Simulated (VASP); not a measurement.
Write the native input for VASP 6.6.1 that does the following.

```yaml
Task: dielectric tensor
Functional: PBE
Potentials_or_basis: VASP PAW PBE potentials, release 64 (Sn_d, Te)
Cutoff: 400 eV
k_mesh: 6 × 6 × 4
Occupations: gaussian, width 0.01 eV
Spin: no spin polarisation
Dipole_correction: no
Further_INCAR_settings: ALGO = Normal; EDIFF = 1e-08
```

The structure of SnTe lies in POSCAR:

```
SnTe
1.0
    5.3879010630      0.0000000000      0.0000000000
   -2.6939505315      4.6660591936      0.0000000000
    0.0000000000      0.0000000000      6.4239308324
Sn Te
2 2
Direct
    0.3333333333      0.6666666667      0.2500000000
    0.6666666667      0.3333333333      0.7500000000
    0.6666666667      0.3333333333      0.2500000000
    0.3333333333      0.6666666667      0.7500000000
```

One way to write it, as run:

INCAR

```
ALGO = Normal
EDIFF = 1E-8
ENCUT = 400
GGA = PE
GGA_COMPAT = False
ISIF = 2
ISMEAR = 0
LASPH = True
LCHARG = False
LEPSILON = True
LREAL = False
LWAVE = False
NELM = 120
PREC = Accurate
SIGMA = 0.01
```

KPOINTS

```
k-points
0
Gamma
  6 6 4
```

Potentials or basis: VASP PAW PBE potentials, release 64 (Sn_d, Te).

The run is started by

```sh
$ cat potpaw_PBE.64/Sn_d/POTCAR potpaw_PBE.64/Te/POTCAR > POTCAR
$ mpirun -np 1 vasp_std > vasp.out
```

Results of the run:

```json
{
 "Band gap on the k mesh": "0.44 eV",
 "Electronic dielectric tensor (diagonal)": "15.39, 15.39, 70.62",
 "Born charges (mean of the diagonal)": "Sn +4.01; Te -4.01 e"
}
```

Caveat: the gap is small at this level, which inflates the dielectric constant; semilocal functionals underestimate gaps, and a narrow one can read as zero; spin-orbit coupling is left out, which moves the levels of the heavy elements.

Wall time 22 min on 1 thread of Oxide Virtual Turin-like Processor (shared host), peak memory 0.42 GiB.
